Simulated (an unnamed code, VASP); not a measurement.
# Two plane-wave programs on Sr2I

File INCAR:

```
ALGO     = Normal         # electronic algorithm
EDIFF    = 1E-6           # SCF threshold, eV
EDIFFG   = -0.01          # ionic threshold
ENCUT    = 600            # plane-wave cutoff, eV
GGA      = PE             # functional
IBRION   = 2              # ionic algorithm
ISIF     = 3              # what is computed and relaxed
ISMEAR   = 0              # smearing method
LASPH    = True           # aspherical terms in the spheres
LCHARG   = False          # write CHGCAR
LREAL    = False          # projectors in reciprocal space
LWAVE    = False          # write WAVECAR
NELM     = 100            # most SCF steps
NSW      = 100            # ionic steps
PREC     = Accurate       # precision mode
SIGMA    = 0.1            # smearing width, eV
```

Contents of KPOINTS:

```
k-points
0
Gamma
  12 12 6
```

File POSCAR:

```
Sr2I
1.0
    4.3349793000      0.0000000000      0.0000000000
   -2.1674897000      3.7542022000      0.0000000000
    0.0000000000      0.0000000000      8.4472373000
Sr I
2 1
Direct
    0.3333333000      0.6666667000      0.8013650000
    0.6666667000      0.3333333000      0.1986350000
    0.0000000000      0.0000000000      0.5000000000
```

Input for the unnamed code:

```yaml
crystal:
  lattice:
    - [4.3349793, 0.0, 0.0]
    - [-2.1674897, 3.7542022, 0.0]
    - [0.0, 0.0, 8.4472373]
  atoms:
    - { symbol: Sr, position: [0.3333333, 0.6666667, 0.801365] }
    - { symbol: Sr, position: [0.6666667, 0.3333333, 0.198635] }
    - { symbol: I, position: [0.0, 0.0, 0.5] }
basis:
  ecutwfc: 420
kpoints:
  mp_grid: { grid: [12, 12, 6] }
hamiltonian:
  xc: pbe
scf:
  occupations: { method: gaussian, width: 0.1 }
output:
  forces: true
  stress: true
  eigenvalues: true
relax:
  adjacent_minimum: "off"
  f_tol: 0.01
  max_steps: 80
  cell: { stress_tol: 0.05 }
```

Alike in both runs: task relaxation of cell and atoms; functional PBE; k mesh 12 × 12 × 6; occupations gaussian, width 0.1 eV; no spin polarisation.

```csv
,VASP,unnamed code
version,VASP 6.6.1,unnamed code
potentials or method,"VASP PAW PBE potentials, release 64 (Sr_sv, I)","scalar-relativistic, plane waves, PAW"
plane-wave cutoff (eV),600,420
valence electrons in the cell,27,37
```

```tsv
	VASP	unnamed code	unnamed code less VASP
gap on the k mesh at the Fermi level, each at its own relaxed structure (eV)	none	none	-
relaxed volume (Å³/atom)	45.82	45.82	0.000
relaxed length of the cell vector where the two differ most in proportion (Å)	4.335	4.335	0.0000
```

A gap of «none» marks a metal or a gap that the smearing closes. VASP's potentials hold 27 valence electrons a cell and the unnamed code's 37, so a difference there can come from the potentials and not from the codes.

Spin-orbit coupling is off throughout. Noted on VASP's run: the relaxation stopped at its first step, so nothing moved.

Cost of the runs:

- unnamed code: 71 s of wall time on 1 thread of an AMD EPYC 7R43 (Zen 3), started by `dft run input.yaml --threads 1 --pin off --max-ram 3072MiB --backend cpu --events-out ev --progress --plain --runs-dir out`.

Each run was timed once on a host shared with other jobs, which can slow it. The unnamed code's time covers its whole relaxation, of 2 steps. The unnamed code was a development build. These times show the scale of the cost.
